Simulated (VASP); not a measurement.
# In8Ag5SbPb2: single point with PBE

Crystal: In8Ag5SbPb2.

```
Ag In Sb Pb
1.0
     7.20372   -0.13430   -0.23657
    -0.13430    7.08958   -0.25857
    -0.23657   -0.25857    8.00725
Ag In Sb Pb
5 8 1 2
Direct
  0.08539 0.03804 0.95117
  0.92536 0.38147 0.08258
  0.53841 0.40361 0.04656
  0.42784 0.09954 0.57154
  0.23084 0.76934 0.70582
  0.03145 0.98882 0.47291
  0.26210 0.23852 0.25904
  0.69555 0.19013 0.32118
  0.99549 0.51461 0.46398
  0.23013 0.38211 0.79678
  0.51148 0.63022 0.49340
  0.73537 0.75706 0.20455
  0.79628 0.22056 0.73930
  0.49843 0.99307 0.92443
  0.22186 0.69814 0.14875
  0.82632 0.69428 0.81328
```

```json
{"Program": "VASP 6.6.1", "Task": "single point", "Functional": "PBE", "Potentials or basis": "VASP PAW PBE potentials, release 64 (Ag, In_d, Sb, Pb_d)", "Cutoff": "520 eV", "k mesh": "2 × 2 × 2, shifted", "Occupations": "gaussian, width 0.1 eV", "Spin": "no spin polarisation", "Dipole correction": "no", "Further INCAR settings": "LREAL = Auto; ALGO = Normal; EDIFF = 1e-07; NBANDS = 110; ISYM = 0"}
```

- Pressure: 0.0 GPa
- Largest force: 0.034 eV/Å
- Band gap on the k mesh: 0.16 eV (least direct gap 0.27 eV)

Forces on the atoms (eV/Å):
```
Ag   0.008 -0.005 -0.002
Ag   0.004 -0.007 -0.019
Ag  -0.003  0.008 -0.006
Ag   0.009  0.018  0.000
Ag   0.020 -0.008  0.009
In  -0.013  0.013 -0.005
In   0.007 -0.007  0.033
In  -0.011  0.007  0.014
In   0.013 -0.013 -0.005
In   0.010  0.012 -0.024
In  -0.007 -0.019  0.000
In  -0.001 -0.019  0.013
In  -0.008  0.003 -0.002
Sb  -0.011 -0.005 -0.019
Pb  -0.002  0.023  0.009
Pb  -0.014  0.000  0.003
```

Levels at points of the mesh, in eV from the valence-band top:
```tsv
k point	band 93	band 94	band 95	band 96	band 97	band 98	band 99	band 100
(0.25, 0.25, 0.25)	-1.43	-0.83	-0.78	-0.42	0.72	0.99	1.28	1.46
```

It took 5.6 min on 1 thread of Intel(R) Xeon(R) Platinum 8259CL CPU @ 2.50GHz (Skylake/Cascade Lake), on a shared host, peak memory 0.48 GiB.

Caveat: spin-orbit coupling is left out, which moves the levels of the heavy elements; a shifted mesh leaves out Γ, where band edges can lie. A k mesh can miss the band edges.
